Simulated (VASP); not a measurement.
A run of VASP 6.6.1 is set up as follows.

Contents of INCAR:

```
PREC = Accurate
ENCUT = 520
EDIFF = 1E-6
ISMEAR = 1
SIGMA = 0.1
LREAL = Auto
LASPH = True
NELM = 120
ALGO = Normal
ISIF = 2
LWAVE = False
LCHARG = True
LELF = True
LVHAR = True
NBANDS = 150
GGA_COMPAT = False
```

The input KPOINTS:

```
regular mesh
0
Gamma
  3 3 3
```

File POSCAR:

```
Ti14CuN16
1.0
   -4.2465873400      4.2465873400      4.2465873400
    4.2465873400     -4.2465873400      4.2465873400
    4.2465873400      4.2465873400     -4.2465873400
Cu Ti N
1 14 16
Direct
    0.1223720400      0.2458486800      0.1229060300
   -0.0130081400      0.2458597000      0.7434348600
    0.0080769200      0.5035472800      0.4954286700
    0.0033692600      0.7458869700      0.2428421000
    0.2370765400     -0.0119982100      0.7510330500
    0.2584603700      0.2458602800      0.5026312800
    0.2421447300      0.7458311300      0.0040051100
    0.4898439800     -0.0202810100      0.4904764700
    0.5020786900      0.2458600000      0.2591798000
    0.4949285900      0.5037068000      0.0088860800
    0.5033455300      0.7458336200      0.7428181400
    0.7503856900     -0.0118390100      0.2377329000
    0.7429247800      0.2458602000     -0.0123612400
    0.7559847900      0.5120045200      0.7566218200
    0.7421753700      0.7458881900      0.5040356900
   -0.0022342700     -0.0043891500      0.4984542200
   -0.0240059300      0.2458577000      0.2716126400
   -0.0061597300      0.4969318500     -0.0055048000
   -0.0026774000      0.7389193500      0.7419053100
    0.2516986700     -0.0053943000      0.2523587800
    0.2709247400      0.2458574500     -0.0233604700
    0.2480157700      0.4961103400      0.7487047600
    0.2481298600      0.7526843300      0.5048163100
    0.4978507300     -0.0043908700     -0.0015545700
    0.4996615000      0.2458589800      0.7466060000
    0.5029515100      0.4971140900      0.5036110400
    0.5042658000      0.7528036100      0.2488458600
    0.7427661800     -0.0052115600      0.7434218500
    0.7459797000      0.2458575600      0.5002956700
    0.7481019000      0.4961120900      0.2486966000
    0.7413097500      0.7390391100     -0.0020084300
```

Potentials or basis: VASP PAW LDA potentials, release 64 (Cu, Ti_sv, N).

Launch:

```sh
$ cat potpaw_LDA.64/Cu/POTCAR potpaw_LDA.64/Ti_sv/POTCAR potpaw_LDA.64/N/POTCAR > POTCAR
$ mpirun -np 1 vasp_std > vasp.out
```

What does it give for the band gap on the k mesh?

Zero (an odd number of electrons rules out a gap without spin polarisation).

Predict the largest force.

0.196 eV/Å.

Predict the pressure.

-11.8 GPa.

Stress tensor (GPa, compression positive):
```
-11.44   0.00  -1.45
  0.00 -12.54   0.00
 -1.45   0.00 -11.44
```

Caveat: an odd number of electrons without spin polarisation forces a metal; a magnetic or distorted state may lie lower. With open d or f shells a metallic result of LDA can be an artefact of self-interaction; +U or a hybrid may open a gap.

The LDA single point behind this (31 atoms in its input) took 69 min of wall time on one MPI rank of Intel Xeon 8259CL. The host was shared, so the time is rough.
